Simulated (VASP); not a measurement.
# NaH (R-3m) in VASP: notebook, part 3 of 3

VASP 6.6.1. Earlier steps stand in the parts before.

## 5. Single point, LDA

Input file INCAR:

```
SYSTEM = NaH
ALGO     = Normal         ! electronic algorithm
EDIFF    = 1E-6           ! SCF threshold, eV
ENCUT    = 520            ! plane-wave cutoff, eV
GGA      = CA             ! functional
ISIF     = 2              ! what is computed and relaxed
ISMEAR   = 0              ! smearing method
LASPH    = .True.         ! aspherical terms in the spheres
LCHARG   = .False.        ! write CHGCAR
LREAL    = .False.        ! projectors in reciprocal space
LWAVE    = .False.        ! write WAVECAR
NBANDS   = 11             ! bands
NELM     = 80             ! most SCF steps
PREC     = Accurate       ! precision mode
SIGMA    = 0.05           ! smearing width, eV
```

Input file KPOINTS:

```
k-points
0
Gamma
  12 12 12
  0 0 0
```

Input file POSCAR:

```
NaH
1.0
    3.0537949407      0.5777449888      0.5777449888
    0.5777449888      3.0537949407      0.5777449888
    0.5777449888      0.5777449888      3.0537949407
Na H
1 1
Direct
    0.0000000000      0.0000000000      0.0000000000
    0.5000000000      0.5000000000      0.5000000000
```

Potentials or basis: VASP PAW LDA potentials, release 64 (Na_pv, H).

On the command line:

```
> cat potpaw_LDA.64/Na_pv/POTCAR potpaw_LDA.64/H/POTCAR > POTCAR
> mpirun -np 1 vasp_std > vasp.out
```

OUTCAR:

```text
SYSTEM = NaH
   EDIFF = 1E-6
   ENCUT = 520
   GGA = CA
   ISIF = 2
   ISMEAR = 0
   LASPH = .True.
   LREAL = .False.
   NELM = 80
   PREC = Accurate

 ion  position               nearest neighbor table
   1  0.000  0.000  0.000-
   2  0.500  0.500  0.500-

  LATTYP: Found a trigonal (rhomboedric) cell.
 ALAT       =     3.1612089592
 COS(alpha) =     0.3865030675

  Lattice vectors:

 A1 = (   3.0537949407,   0.5777449888,   0.5777449888)
 A2 = (   0.5777449888,   3.0537949407,   0.5777449888)
 A3 = (   0.5777449888,   0.5777449888,   3.0537949407)

Analysis of symmetry for initial positions (statically):
=====================================================================
 Subroutine PRICEL returns:
 Original cell was already a primitive cell.

 Routine SETGRP: Setting up the symmetry group for a
 trigonal (rhombohedral) supercell.

 Subroutine GETGRP returns: Found 12 space group operations
 (whereof 12 operations were pure point group operations)
 out of a pool of 12 trial point group operations.

The static configuration has the point symmetry D_3d.

Analysis of symmetry for dynamics (positions and initial velocities):
=====================================================================
 Subroutine PRICEL returns:
 Original cell was already a primitive cell.

 Routine SETGRP: Setting up the symmetry group for a
 trigonal (rhombohedral) supercell.

 Subroutine GETGRP returns: Found 12 space group operations
 (whereof 12 operations were pure point group operations)
 out of a pool of 12 trial point group operations.

The dynamic configuration has the point symmetry D_3d.

 Subroutine INISYM returns: Found 12 space group operations
 (whereof 12 operations are pure point group operations),
 and found     1 'primitive' translations

----------------------------------------------------------------------------------------

                                     Primitive cell

  volume of cell :      25.8064

  direct lattice vectors                    reciprocal lattice vectors
     3.053794941  0.577744989  0.577744989     0.348436063 -0.055433010 -0.055433010
     0.577744989  3.053794941  0.577744989    -0.055433010  0.348436063 -0.055433010
     0.577744989  0.577744989  3.053794941    -0.055433010 -0.055433010  0.348436063

  length of vectors
     3.161208959  3.161208959  3.161208959     0.357146087  0.357146087  0.357146087

  position of ions in fractional coordinates (direct lattice)
     0.000000000  0.000000000  0.000000000
     0.500000000  0.500000000  0.500000000

  ion indices of the primitive-cell ions
   primitive index   ion index
                 1           1
                 2           2

----------------------------------------------------------------------------------------

 KPOINTS: k-points

Automatic generation of k-mesh.
 Grid dimensions read from file:
 generate k-points for:   12   12   12

 Generating k-lattice:

  Cartesian coordinates                     Fractional coordinates (reciprocal lattice)
     0.029036339 -0.004619418 -0.004619418     0.083333333 -0.000000000 -0.000000000
    -0.004619418  0.029036339 -0.004619418    -0.000000000  0.083333333 -0.000000000
    -0.004619418 -0.004619418  0.029036339    -0.000000000 -0.000000000  0.083333333

  Length of vectors
     0.029762174  0.029762174  0.029762174

  Shift w.r.t. Gamma in fractional coordinates (k-lattice)
     0.000000000  0.000000000  0.000000000

 Subroutine IBZKPT returns following result:
 ===========================================

 Found    189 irreducible k-points:

 Following reciprocal coordinates:
            Coordinates               Weight
  0.000000  0.000000  0.000000      1.000000
  0.083333 -0.000000 -0.000000      6.000000
  0.166667 -0.000000 -0.000000      6.000000
  0.250000 -0.000000 -0.000000      6.000000
  0.333333 -0.000000 -0.000000      6.000000
  0.416667 -0.000000 -0.000000      6.000000
[... 16 lines left out ...]
  0.500000  0.166667 -0.000000     12.000000
 -0.416667  0.166667  0.000000     12.000000
 [... further k-points ...]
   k-points           NKPTS =    189   k-points in BZ     NKDIM =    189   number of bands    NBANDS=     11
   number of dos      NEDOS =    301   number of ions     NIONS =      2
   total plane-waves  NPLWV =  13824
   dimension x,y,z NGX =    24 NGY =   24 NGZ =   24
   dimension x,y,z NGXF=    48 NGYF=   48 NGZF=   48
   ions per type =               1   1
   NGX,Y,Z   is equivalent  to a cutoff of  12.62, 12.62, 12.62 a.u.
   NGXF,Y,Z  is equivalent  to a cutoff of  25.24, 25.24, 25.24 a.u.
 SYSTEM =  NaH
   PREC   = accura    normal or accurate (medium, high low for compatibility)
   ISTART =      0    job   : 0-new  1-cont  2-samecut
   ICHARG =      2    charge: 1-file 2-atom 10-const
   ISPIN  =      1    spin polarized calculation?
   LNONCOLLINEAR =      F non collinear calculations
   LSORBIT =      F    spin-orbit coupling
   LASPH  =      T    aspherical Exc in radial PAW
   ENCUT  =  520.0 eV  38.22 Ry    6.18 a.u.   5.88  5.88  5.88*2*pi/ulx,y,z
   NELM   =     80;   NELMIN=  2; NELMDL= -5     # of ELM steps
   EDIFF  = 0.1E-05   stopping-criterion for ELM
   LREAL  =      F    real-space projection
[... 7 lines left out ...]
   TEBEG  =    0.0;   TEEND  =   0.0 temperature during run
   PSTRESS=    0.0 pullay stress
   NELECT =       8.0000    total number of electrons
   NUPDOWN=      -1.0000    fix difference up-down
   EMIN   =  10.00;   EMAX   =-10.00  energy-range for DOS
   EFERMI =   0.00;   METHOD = LEGACY
   ISMEAR =     0;   SIGMA  =   0.05  broadening in eV -4-tet -1-fermi 0-gaus
   EFERMI_NEDOS =   21; number of points for ismear=-14 and -15
   IALGO  =     38    algorithm
   IMIX   =      4    mixing-type and parameters
     AMIX     =   0.40;   BMIX     =  1.00
     AMIX_MAG =   1.60;   BMIX_MAG =  1.00
  volume/ion in A,a.u.               =      12.90        87.08
  Fermi-wavevector in a.u.,A,eV,Ry     =   1.107973  2.093765 16.702564  1.227604
  Thomas-Fermi vector in A             =   2.244494
   LORBIT       =      0    0 simple, 1 ext, 2 COOP (PROOUT), +10 PAW based schemes
   GGA     = CA    functional components
   LHFCALC =     F    Hartree Fock is set to
   AEXX    =    0.0000 exact exchange contribution
   IVDW    =     0    specifies the selected vdW correction
   LEPSILON=     F    determine dielectric tensor
   LRPA    =     F    only Hartree local field effects (RPA)
 non-spin polarized calculation
 Gauss-broadening in eV      SIGMA  =   0.05
  energy-cutoff  :      520.00
  volume of cell :       25.81
 maximum number of plane-waves:       724
   NGX = 11   NGY = 11   NGZ = 11

 number of electron       7.9999999 magnetization

 Free energy of the ion-electron system (eV)
  ---------------------------------------------------
  ext. energy  EPLUGINS =         0.00000000
  ---------------------------------------------------
  free energy    TOTEN  =        -5.35269948 eV

  energy without entropy =       -5.35269948  energy(sigma->0) =       -5.35269948

 E-fermi :  -0.4851     XC(G=0):  -8.5624

 val. band max:       -0.7251603699   @ k =  -0.3333   0.5000   0.3333
 cond. band min:       2.3328544134   @ k =   0.5000  -0.0000  -0.0000
 fundamental gap:      3.0580147833
 Fermi energy:        -0.4850733493

 k-point     1 :       0.0000    0.0000    0.0000
  band No.  band energies     occupation
      1     -23.0237      2.00000
      2     -23.0087      2.00000
      3     -23.0087      2.00000
      4      -4.9536      2.00000
      5      10.0267      0.00000
      6      13.6912      0.00000
      7      13.6912      0.00000
      8      14.9797      0.00000
      9      14.9797      0.00000
     10      15.5066      0.00000
     11      18.4778      0.00000

 k-point     2 :       0.0833   -0.0000   -0.0000
  band No.  band energies     occupation
      1     -23.0282      2.00000
      2     -23.0143      2.00000
      3     -23.0089      2.00000
      4      -4.8304      2.00000
      5       9.4906      0.00000
      6      12.3160      0.00000
      7      13.4240      0.00000
      8      15.4091      0.00000
      9      15.4171      0.00000
     10      17.2116      0.00000
     11      18.1140      0.00000
[... 295 lines left out ...]
 k-point    24 :      -0.4167    0.1667    0.0000
  band No.  band energies     occupation
      1     -23.1365      2.00000
      2     -23.0503      2.00000
      3     -23.0200      2.00000
      4      -1.8793      2.00000
      5       2.9441      0.00000
      6       7.7868      0.00000
      7      13.1373      0.00000
      8      13.5123      0.00000
      9      16.5162      0.00000
     10      19.1422      0.00000
     11      20.0921      0.00000

 [... further k-points ...]
[... 5 lines left out ...]
  --------------------------------------------------------------------------------------
  -------------------------------------------------------------------------------------
  Total       -0.0354204     -0.0354204     -0.0354204      0.3022446      0.3022446      0.3022446
  in kB       -2.1990574     -2.1990574     -2.1990574     18.7647135     18.7647135     18.7647135
  external PRESSURE =      -2.1990574 kB  Pullay stress =       0.0000000 kB

 VOLUME and BASIS-vectors are now :
 -----------------------------------------------------------------------------
  energy-cutoff  :      520.00
  volume of cell :       25.81
      direct lattice vectors                 reciprocal lattice vectors
     3.053794941  0.577744989  0.577744989     0.348436063 -0.055433010 -0.055433010
     0.577744989  3.053794941  0.577744989    -0.055433010  0.348436063 -0.055433010
     0.577744989  0.577744989  3.053794941    -0.055433010 -0.055433010  0.348436063

 POSITION                                       TOTAL-FORCE (eV/Angst)
 -----------------------------------------------------------------------------------
      0.00000      0.00000      0.00000        -0.000000      0.000000     -0.000000
      2.10464      2.10464      2.10464         0.000000     -0.000000      0.000000
 -----------------------------------------------------------------------------------
    total drift:                               -0.000000      0.000000      0.000000

  FREE ENERGIE OF THE ION-ELECTRON SYSTEM (eV)
  ---------------------------------------------------
  free  energy   TOTEN  =        -5.3526994806 eV

  energy  without entropy=       -5.3526994806  energy(sigma->0) =       -5.35269948
```

Run time: 20 s. Hardware: 1 thread of Intel Xeon Platinum 8259CL at 2.50GHz (Skylake/Cascade Lake), shared host; peak memory 0.16 GiB.

Results:

```yaml
Free_energy: -5.3527 eV
Pressure: -0.2 GPa
Band_gap_on_the_k_mesh: 3.06 eV (least direct gap 4.41 eV)
```

 A k mesh can miss the band edges.

## 6. The runs side by side

```tsv
cell	gap on the mesh (eV)	pressure (GPa)
a = 3.108 Å, angles 105.7°, 2 atoms	2.15	7.1
a = 2.972 Å, angles 95.9°, 2 atoms	0.83	-1.4
a = 2.978 Å, angles 82.7°, 2 atoms	0.99	-1.6
a = 3.161 Å, angles 67.3°, 2 atoms	3.06	-0.2
```

Alike in all rows: task single point; level LDA; potentials or basis VASP PAW LDA potentials, release 64 (Na_pv, H); no spin polarisation; k mesh 12 × 12 × 12; cutoff (eV) 520; smearing gaussian 0.05 eV.

Caveats: the cell stands under pressure (at least some runs).

Absolute energies hang on the potentials; compare differences alone.
